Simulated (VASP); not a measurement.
A run of VASP 6.6.1 is set up as follows.

File INCAR:

```
PREC = Accurate
ENCUT = 600
EDIFF = 1E-6
ISMEAR = 0
SIGMA = 0.1
LREAL = F
LASPH = T
NELM = 200
ALGO = Normal
ISIF = 2
LWAVE = F
LCHARG = T
ISPIN = 2
MAGMOM = 3.5 0 0 0 0 0
LORBIT = 11
LMAXMIX = 4
GGA = PE
LVHAR = T
NBANDS = 47
GGA_COMPAT = F
KPAR = 4
```

The input KPOINTS:

```
regular mesh
0
Gamma
  14 14 4
```

File POSCAR:

```
MnCu5
1.0
    2.6391252203      0.0000000000      0.0000000000
    0.0000000000      2.6391252203      0.0000000000
    0.0000000000      0.0000000000     10.6192340077
Mn Cu
1 5
Direct
    0.5000000000      0.5000000000      0.5000000000
    0.0000000000      0.0000000000      0.0000000000
    0.5000000000      0.5000000000      0.1633244562
    0.0000000000      0.0000000000      0.3281166398
    0.0000000000      0.0000000000      0.6718833602
    0.5000000000      0.5000000000      0.8366755438
```

Potentials or basis: VASP PAW PBE potentials, release 64 (Mn_pv, Cu).

Run with:

```console
$ cat potpaw_PBE.64/Mn_pv/POTCAR potpaw_PBE.64/Cu/POTCAR > POTCAR
$ mpirun -np 4 vasp_std > vasp.out
```

Problem. Estimate the net moment.

Solution. 3.63 μB per cell.

Problem. Predict the site moments.

Solution. Mn +3.39; Cu +0.01, -0.00, +0.07 (each value once) μB.

Problem. What does it give for the largest force?

Solution. 0.003 eV/Å.

Forces in eV/Å, atoms in the order of the input:
```
Mn   0.000  0.000  0.000
Cu   0.000  0.000  0.000
Cu   0.000  0.000  0.001
Cu   0.000  0.000 -0.003
Cu   0.000  0.000  0.003
Cu   0.000  0.000 -0.001
```

Timing: the PBE single point behind this (6 atoms in its input) took 13 min of wall time on 4 MPI ranks of virtual AMD Turin. The host was shared with other jobs.
